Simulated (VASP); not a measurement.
A run of VASP 6.6.1 is set up as follows.

INCAR

```
  PREC = Accurate
  ENCUT = 400
  EDIFF = 1E-6
  ISMEAR = -1
  SIGMA = 0.05
  LREAL = Auto
  LASPH = T
  NELM = 120
  ALGO = Normal
  ISIF = 2
  LWAVE = F
  LCHARG = F
  GGA = PE
  NBANDS = 119
  ISYM = -1
  GGA_COMPAT = F
```

KPOINTS

```
explicit points
1
Reciprocal
  0.25000000   0.25000000   0.25000000 1
```

The input POSCAR:

```
Co14NiW5
1.0
    6.4067140000     -0.0639040000     -0.2633820000
   -0.0639040000      6.1558140000      0.0545630000
   -0.2633820000      0.0545630000      6.6380590000
Co W Ni
14 5 1
Direct
    0.7329476563      0.9238384374      0.5160035220
    0.4439796640      0.2443516990      0.6572304781
    0.2434671993      0.4970146633      0.7919048726
    0.2948544983      0.3162764274      0.3083320556
    0.4704928230      0.6028768094      0.5134774447
    0.5571722691      0.0394517698      0.1494378914
    0.3162845957      0.7051599977      0.1338831162
    0.7972137379      0.1513694854      0.8412431368
    0.9685851788      0.5068992059      0.0898821418
    0.5691550128      0.4220294816      1.0016364710
    0.3229481621      0.9468489507      0.4248053254
    0.6917895382      0.6999082065      0.2193497859
    0.8023219122      0.5342340176      0.7305561368
    0.2546257647      0.1637607167      0.9674521674
    0.0715598164      0.6359719701      0.4562579255
    0.0426818761      0.8440565223      0.8024959377
    0.5432181658      0.8125707495      0.8534064836
    0.9748129817      0.9695723422      0.1761715913
    0.7075063882      0.3249798765      0.4064991846
    0.0362650116      0.1870923991      0.5582257146
```

Potentials or basis: VASP PAW PBE potentials, release 64 (Co, W_sv, Ni).

Run with:

```console
$ cat potpaw_PBE.64/Co/POTCAR potpaw_PBE.64/W_sv/POTCAR potpaw_PBE.64/Ni/POTCAR > POTCAR
$ mpirun -np 1 vasp_std > vasp.out
```

**Question.** Estimate the pressure.

**Answer.** -16.7 GPa.

**Question.** Estimate the largest force.

**Answer.** 1.294 eV/Å.

Forces on the atoms (eV/Å):
```
Co  -0.011 -0.470 -0.012
Co   0.630 -1.070  0.004
Co  -0.820  0.703  0.712
Co  -0.150  0.187 -0.494
Co   0.406  0.578  0.030
Co   0.175  0.764  0.950
Co  -0.214 -0.254 -0.040
Co   0.147 -0.105  0.345
Co   0.543 -0.512 -0.336
Co  -0.053 -0.486  0.430
Co  -0.098  0.530  0.700
Co   0.134 -0.458  0.341
Co  -0.290 -0.158 -0.274
Co  -0.532 -0.229 -0.300
W   -0.479 -0.609 -0.991
W    0.361  0.147  0.722
W    0.120  0.388 -1.023
W   -0.444  1.022  0.296
W   -0.669  0.107 -1.025
Ni   1.243 -0.076 -0.036
```

Caveat: the atoms stand as in a frame of molecular dynamics; spin-orbit coupling is left out, which moves the levels of the heavy elements; the run has no spin polarisation. Spin polarisation is off, so any magnetic state and its effect on volume and gap are missing.

The PBE single point behind this (20 atoms in its input) took 2.9 min (wall time) on one MPI rank of AMD EPYC 7R43 (Zen 3). The host was shared with other jobs.
